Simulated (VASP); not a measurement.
# MgSe in VASP: notebook

Runs on MgSe. Level: PBE. Tasks: single point.

All numbers are computed with VASP 6.6.1; they aren't measurements. Logs are shortened: lines on timing, memory, paths and dates and some standing lists are left out, and cuts for length are marked.

## (1) The cell of the first run

It takes space group I4/mmm (No. 139, tetragonal). The conventional cell has a = 3.903 Å, b = 3.903 Å, c = 5.475 Å, α = 90.00°, β = 90.00°, γ = 90.00°. Within 3.6 Å of Mg (site symmetry 4/mmm) lie 6 Se at 2.74 to 2.76 Å. Se (site symmetry 4/mmm) has 6 Mg at 2.74 to 2.76 Å within 3.6 Å.

The cell was built from a structure type or drawn by symmetry, and may not be a known phase.

## (2) Single point, PBE

The input, INCAR:

```
  PREC = Accurate
  ENCUT = 600
  EDIFF = 1E-6
  ISMEAR = 0
  SIGMA = 0.15
  LREAL = F
  LASPH = T
  NELM = 120
  ALGO = Normal
  ISIF = 2
  LWAVE = F
  LCHARG = T
  GGA = PE
  LELF = T
  LVHAR = T
  NBANDS = 11
  GGA_COMPAT = F
```

The input, KPOINTS:

```
regular mesh
0
Gamma
  5 5 5
```

The input, POSCAR:

```
MgSe
1.0
    0.0000000000      2.7599090874      2.7599439851
    2.7373640491      0.0000000000      2.7599439851
    2.7373640491      2.7599090874      0.0000000000
Mg Se
1 1
Direct
    0.0000000000      0.0000000000      0.0000000000
    0.5000000000      0.5000000000      0.5000000000
```

Potentials or basis: VASP PAW PBE potentials, release 64 (Mg, Se).

The run is started by

```sh
$ cat potpaw_PBE.64/Mg/POTCAR potpaw_PBE.64/Se/POTCAR > POTCAR
$ mpirun -np 1 vasp_std > vasp.out
```

OUTCAR:

```text
PREC = Accurate
   ENCUT = 600
   EDIFF = 1E-6
   ISMEAR = 0
   LREAL = F
   LASPH = T
   NELM = 120
   ISIF = 2
   GGA = PE

 ion  position               nearest neighbor table
   1  0.000  0.000  0.000-   2 2.74   2 2.74   2 2.76   2 2.76   2 2.76   2 2.76
   2  0.500  0.500  0.500-   1 2.74   1 2.74   1 2.76   1 2.76   1 2.76   1 2.76

  LATTYP: Found a face centered orthorhombic cell.
 ALAT       =     5.4747280982
 B/A-ratio  =     1.0082360395
 C/A-ratio  =     1.0082487881

  Lattice vectors:

 A1 = (   0.0000000000,   2.7599090874,   2.7599439851)
 A2 = (   2.7373640491,   0.0000000000,   2.7599439851)
 A3 = (   2.7373640491,   2.7599090874,   0.0000000000)

Analysis of symmetry for initial positions (statically):
=====================================================================
 Subroutine PRICEL returns:
 Original cell was already a primitive cell.

 Routine SETGRP: Setting up the symmetry group for a
 face centered orthorhombic supercell.

 Subroutine GETGRP returns: Found  8 space group operations
 (whereof  8 operations were pure point group operations)
 out of a pool of  8 trial point group operations.

The static configuration has the point symmetry D_2h.

Analysis of symmetry for dynamics (positions and initial velocities):
=====================================================================
 Subroutine PRICEL returns:
 Original cell was already a primitive cell.

 Routine SETGRP: Setting up the symmetry group for a
 face centered orthorhombic supercell.

 Subroutine GETGRP returns: Found  8 space group operations
 (whereof  8 operations were pure point group operations)
 out of a pool of  8 trial point group operations.

The dynamic configuration has the point symmetry D_2h.

 Subroutine INISYM returns: Found  8 space group operations
 (whereof  8 operations are pure point group operations),
 and found     1 'primitive' translations

----------------------------------------------------------------------------------------

                                     Primitive cell

  volume of cell :      41.7021

  direct lattice vectors                    reciprocal lattice vectors
     0.000000000  2.759909087  2.759943985    -0.182657473  0.181165388  0.181163097
     2.737364049  0.000000000  2.759943985     0.182657473 -0.181165388  0.181163097
     2.737364049  2.759909087  0.000000000     0.182657473  0.181165388 -0.181163097

  length of vectors
     3.903125539  3.887216580  3.887191802     0.314650152  0.314650152  0.314650152

  position of ions in fractional coordinates (direct lattice)
     0.000000000  0.000000000  0.000000000
     0.500000000  0.500000000  0.500000000

  ion indices of the primitive-cell ions
   primitive index   ion index
                 1           1
                 2           2

----------------------------------------------------------------------------------------

 KPOINTS: regular mesh

Automatic generation of k-mesh.
 Grid dimensions read from file:
 generate k-points for:    5    5    5

 Generating k-lattice:

  Cartesian coordinates                     Fractional coordinates (reciprocal lattice)
    -0.036531495  0.036233078  0.036232619     0.200000000 -0.000000000  0.000000000
     0.036531495 -0.036233078  0.036232619    -0.000000000  0.200000000  0.000000000
     0.036531495  0.036233078 -0.036232619     0.000000000  0.000000000  0.200000000

  Length of vectors
     0.062930030  0.062930030  0.062930030

  Shift w.r.t. Gamma in fractional coordinates (k-lattice)
     0.000000000  0.000000000  0.000000000

 Subroutine IBZKPT returns following result:
 ===========================================

 Found     27 irreducible k-points:

 Following reciprocal coordinates:
            Coordinates               Weight
  0.000000  0.000000  0.000000      1.000000
  0.200000 -0.000000  0.000000      8.000000
  0.400000  0.000000  0.000000      8.000000
  0.200000  0.200000  0.000000      2.000000
  0.400000  0.200000  0.000000      8.000000
 -0.400000  0.200000  0.000000      8.000000
[... 16 lines left out ...]
 -0.400000  0.000000  0.400000      4.000000
 -0.400000  0.200000  0.400000      4.000000
 [... further k-points ...]
   k-points           NKPTS =     27   k-points in BZ     NKDIM =     27   number of bands    NBANDS=     11
   number of dos      NEDOS =    301   number of ions     NIONS =      2
   total plane-waves  NPLWV =  32768
   dimension x,y,z NGX =    32 NGY =   32 NGZ =   32
   dimension x,y,z NGXF=    64 NGYF=   64 NGZF=   64
   ions per type =               1   1
   NGX,Y,Z   is equivalent  to a cutoff of  13.63, 13.69, 13.69 a.u.
   NGXF,Y,Z  is equivalent  to a cutoff of  27.26, 27.37, 27.37 a.u.
 SYSTEM =  unknown system
   PREC   = accura    normal or accurate (medium, high low for compatibility)
   ISTART =      0    job   : 0-new  1-cont  2-samecut
   ICHARG =      2    charge: 1-file 2-atom 10-const
   ISPIN  =      1    spin polarized calculation?
   LNONCOLLINEAR =      F non collinear calculations
   LSORBIT =      F    spin-orbit coupling
   LASPH  =      T    aspherical Exc in radial PAW
   ENCUT  =  600.0 eV  44.10 Ry    6.64 a.u.   7.80  7.76  7.76*2*pi/ulx,y,z
   NELM   =    120;   NELMIN=  2; NELMDL= -5     # of ELM steps
   EDIFF  = 0.1E-05   stopping-criterion for ELM
   LREAL  =      F    real-space projection
   EDIFFG = 0.1E-04   stopping-criterion for IOM
   NSW    =      0    number of steps for IOM
   IBRION =     -1    ionic relax: 0-MD 1-quasi-New 2-CG
   NFREE  =      0    steps in history (QN), initial steepest desc. (CG)
   ISIF   =      2    stress and relaxation
   ISYM   =      2    0-nonsym 1-usesym 2-fastsym
   POTIM  = 0.5000    time-step for ionic-motion
   TEBEG  =    0.0;   TEEND  =   0.0 temperature during run
   PSTRESS=    0.0 pullay stress
   NELECT =       8.0000    total number of electrons
   NUPDOWN=      -1.0000    fix difference up-down
   EMIN   =  10.00;   EMAX   =-10.00  energy-range for DOS
   EFERMI =   0.00;   METHOD = LEGACY
   ISMEAR =     0;   SIGMA  =   0.15  broadening in eV -4-tet -1-fermi 0-gaus
   EFERMI_NEDOS =   21; number of points for ismear=-14 and -15
   IALGO  =     38    algorithm
   IMIX   =      4    mixing-type and parameters
     AMIX     =   0.40;   BMIX     =  1.00
     AMIX_MAG =   1.60;   BMIX_MAG =  1.00
  volume/ion in A,a.u.               =      20.85       140.71
  Fermi-wavevector in a.u.,A,eV,Ry     =   0.944175  1.784231 12.129126  0.891466
  Thomas-Fermi vector in A             =   2.071954
   LORBIT       =      0    0 simple, 1 ext, 2 COOP (PROOUT), +10 PAW based schemes
   GGA     = PE    functional components
   LHFCALC =     F    Hartree Fock is set to
   AEXX    =    0.0000 exact exchange contribution
   IVDW    =     0    specifies the selected vdW correction
   LEPSILON=     F    determine dielectric tensor
   LRPA    =     F    only Hartree local field effects (RPA)
 non-spin polarized calculation
 Gauss-broadening in eV      SIGMA  =   0.15
  energy-cutoff  :      600.00
  volume of cell :       41.70
 maximum number of plane-waves:      1406
   NGX = 15   NGY = 15   NGZ = 15

 number of electron       8.0000001 magnetization

 Free energy of the ion-electron system (eV)
  ---------------------------------------------------
  ext. energy  EPLUGINS =         0.00000000
  ---------------------------------------------------
  free energy    TOTEN  =        -7.47269576 eV

  energy without entropy =       -7.47269576  energy(sigma->0) =       -7.47269576

 E-fermi :   3.6943     XC(G=0):  -9.3675

 val. band max:        3.0076518968   @ k =   0.0000   0.0000   0.0000
 cond. band min:       5.1303819980   @ k =   0.0000   0.4000   0.4000
 fundamental gap:      2.1227301012
 Fermi energy:         3.6943455500

 k-point     1 :       0.0000    0.0000    0.0000
  band No.  band energies     occupation
      1      -9.7893      2.00000
      2       2.9659      2.00000
      3       3.0076      2.00000
      4       3.0077      2.00000
      5       5.3917      0.00000
      6      10.3824      0.00000
      7      10.3825      0.00000
      8      10.4588      0.00000
      9      12.8413      0.00000
     10      12.9625      0.00000
     11      13.9305      0.00000

 k-point     2 :       0.2000   -0.0000    0.0000
  band No.  band energies     occupation
      1      -9.4797      2.00000
      2       0.7270      2.00000
      3       2.7759      2.00000
      4       2.7828      2.00000
      5       6.9020      0.00000
      6      10.2080      0.00000
      7      10.3155      0.00000
      8      10.4135      0.00000
      9      11.9945      0.00000
     10      12.0181      0.00000
     11      13.1187      0.00000

 k-point     3 :       0.4000    0.0000    0.0000
  band No.  band energies     occupation
      1      -8.8620      2.00000
      2      -1.4681      2.00000
      3       2.4783      2.00000
      4       2.4980      2.00000
      5       6.8447      0.00000
      6       9.1661      0.00000
      7       9.2514      0.00000
      8      11.4337      0.00000
      9      13.4633      0.00000
     10      14.8417      0.00000
     11      14.8768      0.00000
[... 267 lines left out ...]
 k-point    23 :      -0.4000    0.0000    0.4000
  band No.  band energies     occupation
      1      -8.4320      2.00000
      2      -0.8128      2.00000
      3       0.1154      2.00000
      4       1.5101      2.00000
      5       5.7002      0.00000
      6       8.5444      0.00000
      7      12.3587      0.00000
      8      13.1580      0.00000
      9      13.6145      0.00000
     10      16.4390      0.00000
     11      18.5721      0.00000

 k-point    24 :      -0.4000    0.2000    0.4000
  band No.  band energies     occupation
      1      -8.5036      2.00000
      2      -0.7232      2.00000
      3       0.2956      2.00000
      4       1.1738      2.00000
      5       7.2254      0.00000
      6       9.5212      0.00000
      7       9.5767      0.00000
      8      12.1915      0.00000
      9      14.8254      0.00000
     10      15.0520      0.00000
     11      18.3586      0.00000

 [... further k-points ...]

------------------------ aborting loop because EDIFF is reached ----------------------------------------

  FORCE on cell =-STRESS in cart. coord.  units (eV):
  Direction    XX          YY          ZZ          XY          YZ          ZX
  --------------------------------------------------------------------------------------
  -------------------------------------------------------------------------------------
  Total        0.1434001     -0.0301445     -0.0304061      0.0000000      0.0000000      0.0000000
  in kB        5.5093769     -1.1581414     -1.1681891      0.0000000      0.0000000      0.0000000
  external PRESSURE =       1.0610155 kB  Pullay stress =       0.0000000 kB

 VOLUME and BASIS-vectors are now :
 -----------------------------------------------------------------------------
  energy-cutoff  :      600.00
  volume of cell :       41.70
      direct lattice vectors                 reciprocal lattice vectors
     0.000000000  2.759909087  2.759943985    -0.182657473  0.181165388  0.181163097
     2.737364049  0.000000000  2.759943985     0.182657473 -0.181165388  0.181163097
     2.737364049  2.759909087  0.000000000     0.182657473  0.181165388 -0.181163097

 POSITION                                       TOTAL-FORCE (eV/Angst)
 -----------------------------------------------------------------------------------
      0.00000      0.00000      0.00000         0.000000      0.000000     -0.000000
      2.73736      2.75991      2.75994         0.000000     -0.000000      0.000000
 -----------------------------------------------------------------------------------
    total drift:                               -0.000000     -0.000000      0.000000

  FREE ENERGIE OF THE ION-ELECTRON SYSTEM (eV)
  ---------------------------------------------------
  free  energy   TOTEN  =        -7.4726957556 eV

  energy  without entropy=       -7.4726957556  energy(sigma->0) =       -7.47269576
```

Run time: 12 s. Hardware: 1 thread of Intel Xeon Platinum 8259CL at 2.50GHz (Skylake/Cascade Lake), shared host; peak memory 0.17 GiB.

What came out:

```
Free energy            : -7.4727 eV
Pressure               : 0.1 GPa
Band gap on the k mesh : 2.12 eV (least direct gap 2.38 eV)
```

Stress tensor (GPa, compression positive):
```
 0.55  0.00  0.00
 0.00 -0.12  0.00
 0.00  0.00 -0.12
```

Caveat: an odd mesh through Γ misses points on the zone boundary, where band edges can lie.

## (3) Single point, PBE

The input, INCAR:

```
SYSTEM = MgSe
ALGO = Normal
EDIFF = 1E-6
ENCUT = 600
GGA = PE
GGA_COMPAT = .False.
ISIF = 2
ISMEAR = 0
LASPH = .True.
LCHARG = .False.
LREAL = .False.
LWAVE = .False.
NBANDS = 11
NELM = 120
PREC = Accurate
SIGMA = 0.02
```

The input, KPOINTS:

```
k-points
0
Gamma
  8 8 8
  0 0 0
```

The input, POSCAR:

```
MgSe
1.0
    0.0000000000      2.7537779423      2.7537779423
    2.7537779423      0.0000000000      2.7537779423
    2.7537779423      2.7537779423      0.0000000000
Mg Se
1 1
Direct
    0.5000000000      0.5000000000      0.5000000000
    0.0000000000      0.0000000000      0.0000000000
```

Potentials or basis: VASP PAW PBE potentials, release 64 (Mg, Se).

The run is started by

```sh
$ cat potpaw_PBE.64/Mg/POTCAR potpaw_PBE.64/Se/POTCAR > POTCAR
$ mpirun -np 1 vasp_std > vasp.out
```

OUTCAR:

```text
SYSTEM = MgSe
   EDIFF = 1E-6
   ENCUT = 600
   GGA = PE
   ISIF = 2
   ISMEAR = 0
   LASPH = .True.
   LREAL = .False.
   NELM = 120
   PREC = Accurate

 ion  position               nearest neighbor table
   1  0.500  0.500  0.500-   2 2.75   2 2.75   2 2.75   2 2.75   2 2.75   2 2.75
   2  0.000  0.000  0.000-   1 2.75   1 2.75   1 2.75   1 2.75   1 2.75   1 2.75

  LATTYP: Found a face centered cubic cell.
 ALAT       =     5.5075558846

  Lattice vectors:

[... 524 lines left out ...]

  FORCE on cell =-STRESS in cart. coord.  units (eV):
  Direction    XX          YY          ZZ          XY          YZ          ZX
  --------------------------------------------------------------------------------------
  -------------------------------------------------------------------------------------
  Total       -0.0260730     -0.0260730     -0.0260730      0.0000000      0.0000000      0.0000000
  in kB       -1.0001943     -1.0001943     -1.0001943      0.0000000      0.0000000      0.0000000
  external PRESSURE =      -1.0001943 kB  Pullay stress =       0.0000000 kB

 VOLUME and BASIS-vectors are now :
 -----------------------------------------------------------------------------
  energy-cutoff  :      600.00
  volume of cell :       41.77
      direct lattice vectors                 reciprocal lattice vectors
     0.000000000  2.753777942  2.753777942    -0.181568743  0.181568743  0.181568743
     2.753777942  0.000000000  2.753777942     0.181568743 -0.181568743  0.181568743
     2.753777942  2.753777942  0.000000000     0.181568743  0.181568743 -0.181568743

 POSITION                                       TOTAL-FORCE (eV/Angst)
 -----------------------------------------------------------------------------------
      2.75378      2.75378      2.75378        -0.000000      0.000000      0.000000
      0.00000      0.00000      0.00000         0.000000     -0.000000     -0.000000
 -----------------------------------------------------------------------------------
    total drift:                                0.000000     -0.000000     -0.000000

  FREE ENERGIE OF THE ION-ELECTRON SYSTEM (eV)
  ---------------------------------------------------
  free  energy   TOTEN  =        -7.4904848586 eV

  energy  without entropy=       -7.4904848586  energy(sigma->0) =       -7.49048486
```

OSZICAR:

```text
N       E                     dE             d eps       ncg     rms          rms(c)
DAV:   1     0.176357075725E+02    0.17636E+02   -0.34947E+03   638   0.669E+02
DAV:   2    -0.644026725955E+01   -0.24076E+02   -0.22831E+02   834   0.916E+01
DAV:   3    -0.779594509699E+01   -0.13557E+01   -0.13483E+01   822   0.197E+01
DAV:   4    -0.780286979032E+01   -0.69247E-02   -0.69241E-02   728   0.159E+00
DAV:   5    -0.780289945587E+01   -0.29666E-04   -0.29665E-04   775   0.114E-01    0.294E+00
DAV:   6    -0.753466382571E+01    0.26824E+00   -0.48012E-01   695   0.256E+00    0.184E+00
DAV:   7    -0.749118379208E+01    0.43480E-01   -0.21110E-01   734   0.183E+00    0.933E-01
DAV:   8    -0.749058964057E+01    0.59415E-03   -0.10481E-02   695   0.540E-01    0.256E-01
DAV:   9    -0.749047743736E+01    0.11220E-03   -0.32663E-04   716   0.944E-02    0.122E-01
DAV:  10    -0.749048796086E+01   -0.10523E-04   -0.15446E-04   710   0.527E-02    0.243E-02
DAV:  11    -0.749048464468E+01    0.33162E-05   -0.20285E-05   731   0.181E-02    0.611E-03
DAV:  12    -0.749048485863E+01   -0.21395E-06   -0.70575E-07   418   0.492E-03
   1 F= -.74904849E+01 E0= -.74904849E+01  d E =-.245622E-11
```

stdout:

```text
POSCAR found type information on POSCAR MgSe
 POSCAR found :  2 types and       2 ions
 scaLAPACK will be used
 LDA part: xc-table for (Slater+PW92), standard interpolation
 POSCAR, INCAR and KPOINTS ok, starting setup
 FFT: planning ... GRIDC
 FFT: planning ... GRID_SOFT
 FFT: planning ... GRID
 WAVECAR not read
 entering main loop
```

It took 12 s on 1 thread of Intel Xeon Platinum 8259CL at 2.50GHz (Skylake/Cascade Lake), shared host; peak memory 0.17 GiB.

Results:

```yaml
Free_energy: -7.4905 eV
Pressure: -0.1 GPa
Band_gap_on_the_k_mesh: 1.75 eV (least direct gap 2.39 eV)
```

## (4) Single point, PBE

This run uses another cell than the first one, of 20.90 Å³/atom.

The input, INCAR:

```
PREC = Accurate
ENCUT = 600
EDIFF = 1E-6
ISMEAR = 0
SIGMA = 0.02
LREAL = F
LASPH = T
NELM = 120
ALGO = Normal
ISIF = 2
LWAVE = F
LCHARG = T
GGA = PE
LELF = T
LVHAR = T
NBANDS = 11
GGA_COMPAT = F
```

The input, KPOINTS:

```
Automatic mesh
0
Gamma
  8 8 8
```

The input, POSCAR:

```
MgSe
1.0
    0.0000000000      2.7544736796      2.7544736796
    2.7544736796      0.0000000000      2.7544736796
    2.7544736796      2.7544736796      0.0000000000
Mg Se
1 1
Direct
    0.0000000000      0.0000000000      0.0000000000
    0.5000000000      0.5000000000      0.5000000000
```

The run is started by

```sh
$ cat potpaw_PBE.64/Mg/POTCAR potpaw_PBE.64/Se/POTCAR > POTCAR
$ mpirun -np 1 vasp_std > vasp.out
```

It took 13 s on 1 thread of Intel Xeon Platinum 8259CL at 2.50GHz (Skylake/Cascade Lake), shared host; peak memory 0.17 GiB.

It converged, with:

```yaml
Free_energy: -7.4905 eV
Pressure: -0.1 GPa
Band_gap_on_the_k_mesh: 1.75 eV (least direct gap 2.39 eV)
```

Levels at points of the mesh, in eV from the valence-band top:
```csv
k point,band 1,band 2,band 3,band 4,band 5,band 6,band 7,band 8,band 9
"(0.00, 0.00, 0.00)",-12.77,0.00,0.00,0.00,2.39,7.42,7.42,7.42,9.91
"(0.50, 0.00, 0.00)",-11.72,-4.78,-0.55,-0.55,3.79,6.06,6.06,8.38,11.23
"(0.50, 0.50, 0.00)",-11.42,-4.10,-1.71,-1.71,1.75,4.05,11.44,11.89,11.89
```

## (5) Overview

```csv
cell,k mesh,smearing,gap on the mesh (eV),pressure (GPa)
"a = 3.903, b = 3.887, c = 3.887 Å, angles 60.3, 59.9, 59.9°, 2 atoms",5 × 5 × 5,gaussian 0.15 eV,2.12,0.1
"a = 3.894 Å, angles 60.0°, 2 atoms",8 × 8 × 8,gaussian 0.02 eV,1.75,-0.1
"a = 3.895 Å, angles 60.0°, 2 atoms",8 × 8 × 8,gaussian 0.02 eV,1.75,-0.1
```

Alike in all rows: task single point; level PBE; potentials or basis VASP PAW PBE potentials, release 64 (Mg, Se); no spin polarisation; cutoff (eV) 600.

Caveats: an odd mesh through Γ misses points on the zone boundary, where band edges can lie (at least some runs).

Total energies depend on the potentials used, so only differences within one code and one set of settings carry meaning.
